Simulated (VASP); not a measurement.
Write the native input for VASP 6.6.1 that does the following.

```yaml
Task: single point
Functional: PBE
Potentials_or_basis: VASP PAW PBE potentials, release 64 (Zr_sv, Sc_sv, F)
Cutoff: 520 eV
k_mesh: 6 × 6 × 6
Occupations: gaussian, width 0.01 eV
Spin: no spin polarisation
Dipole_correction: no
Further_INCAR_settings: ALGO = Normal; EDIFF = 1e-07; NBANDS = 68
```

The structure of Zr2ScF3 lies in POSCAR:

```
Zr2ScF3
1.0
    5.5807759935      0.0000000000      0.0000000000
   -2.7903879968      4.8330937832      0.0000000000
    0.0000000000      0.0000000000      8.0597445753
Zr Sc F
4 2 6
Direct
    0.0000000000      0.0000000000      0.1978781098
    0.3437663642      0.0000000000      0.4885198336
    0.0000000000      0.3437663642      0.4885198336
    0.6562336358      0.6562336358      0.4885198336
    0.6666666667      0.3333333333      0.1672177194
    0.3333333333      0.6666666667      0.1672177194
    0.0000000000      0.3409644874      0.0212830453
    0.3409644874      0.0000000000      0.0212830453
    0.6590355126      0.6590355126      0.0212830453
    0.0000000000      0.6807484404      0.6527592716
    0.6807484404      0.0000000000      0.6527592716
    0.3192515596      0.3192515596      0.6527592716
```

These files were run (other wordings do the same):

INCAR

```
ALGO = Normal ; EDIFF = 1E-7
ENCUT = 520 ; GGA = PE
ISIF = 2 ; ISMEAR = 0
LASPH = True ; LCHARG = False
LREAL = False ; LWAVE = False
NBANDS = 68 ; NELM = 80
PREC = Accurate ; SIGMA = 0.01
```

KPOINTS

```
k-points
0
Gamma
  6 6 6
```

Potentials or basis: VASP PAW PBE potentials, release 64 (Zr_sv, Sc_sv, F).

Run with:

```console
$ cat potpaw_PBE.64/Zr_sv/POTCAR potpaw_PBE.64/Sc_sv/POTCAR potpaw_PBE.64/F/POTCAR > POTCAR
$ mpirun -np 1 vasp_std > vasp.out
```

Results of the run:

The pressure is 0.1 GPa. The largest force is 0.048 eV/Å. The band gap on the k mesh is 0.28 eV (least direct gap 0.45 eV).

It took 17 min on 1 thread of Intel Xeon 8481C, on a shared host, peak memory 0.57 GiB.
